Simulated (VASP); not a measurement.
Set up this calculation in VASP 6.6.1, as the native input.

```yaml
Task: single point
Functional: r2SCAN
Potentials_or_basis: VASP PAW PBE potentials, release 64 (Sn_d, Se)
Cutoff: 520 eV
k_mesh: 12 × 12 × 1
Occupations: gaussian, width 0.01 eV
Spin: no spin polarisation
Dipole_correction: yes
Further_INCAR_settings: ALGO = Normal; EDIFF = 1e-07; NBANDS = 20
```

The system is SnSe2, a slab with vacuum.

```
Sn Se
1.0
     3.68179    0.00000    0.00000
    -1.84089    3.18852    0.00000
     0.00000    0.00000   30.06503
Sn Se
1 2
Direct
  0.00000 0.00000 0.29935
  0.33333 0.66667 0.35329
  0.66667 0.33333 0.24541
```

This cell differs from its parent crystal: strain -4.0%.

The input as run:

POSCAR

```
SnSe2
1.0
    3.6817855874      0.0000000000      0.0000000000
   -1.8408927937      3.1885198499      0.0000000000
    0.0000000000      0.0000000000     30.0650267632
Sn Se
1 2
Direct
    0.0000000000      0.0000000000      0.2993511388
    0.3333333333      0.6666666667      0.3532881762
    0.6666666667      0.3333333333      0.2454141014
```

INCAR.step1

```
SYSTEM = SnSe2
PREC = Accurate
ENCUT = 520
ISMEAR = 0
SIGMA = 0.01
LREAL = .FALSE.
LASPH = .TRUE.
NELM = 100
LDIPOL = .TRUE.
IDIPOL = 3
DIPOL = 0.5 0.5 0.299
NBANDS = 20
GGA = PE
ALGO = Normal
EDIFF = 1E-4
LWAVE = .TRUE.
LCHARG = .FALSE.
```

INCAR.step2

```
SYSTEM = SnSe2
PREC = Accurate
ENCUT = 520
EDIFF = 1E-7
ISMEAR = 0
SIGMA = 0.01
LREAL = .FALSE.
LASPH = .TRUE.
NELM = 100
ALGO = Normal
ISIF = 2
LWAVE = .FALSE.
LCHARG = .FALSE.
LDIPOL = .TRUE.
IDIPOL = 3
DIPOL = 0.5 0.5 0.299
METAGGA = R2SCAN
LMIXTAU = .TRUE.
NBANDS = 20
ISTART = 1
```

KPOINTS

```
Automatic mesh
0
G
  12 12 1
  0 0 0
```

Potentials or basis: VASP PAW PBE potentials, release 64 (Sn_d, Se).

Run with:

```console
$ cat potpaw_PBE.64/Sn_d/POTCAR potpaw_PBE.64/Se/POTCAR > POTCAR
$ cp INCAR.step1 INCAR
$ mpirun -np 1 vasp_std > vasp.out
$ cp INCAR.step2 INCAR
$ mpirun -np 1 vasp_std > vasp.out
```

It gave:

```
Largest force          : 0.020 eV/Å
Band gap on the k mesh : 0.94 eV (least direct gap 1.44 eV)
```

Caveat: the cell differs from its parent crystal (strain -4.0%); the PAW data sets were made with another functional, which shifts forces and pressure a little; spin-orbit coupling is left out, which moves the levels of the heavy elements.

Wall time 9.3 min on 1 thread of AMD EPYC 9R45 (Zen 5) (shared host), peak memory 0.5 GiB.
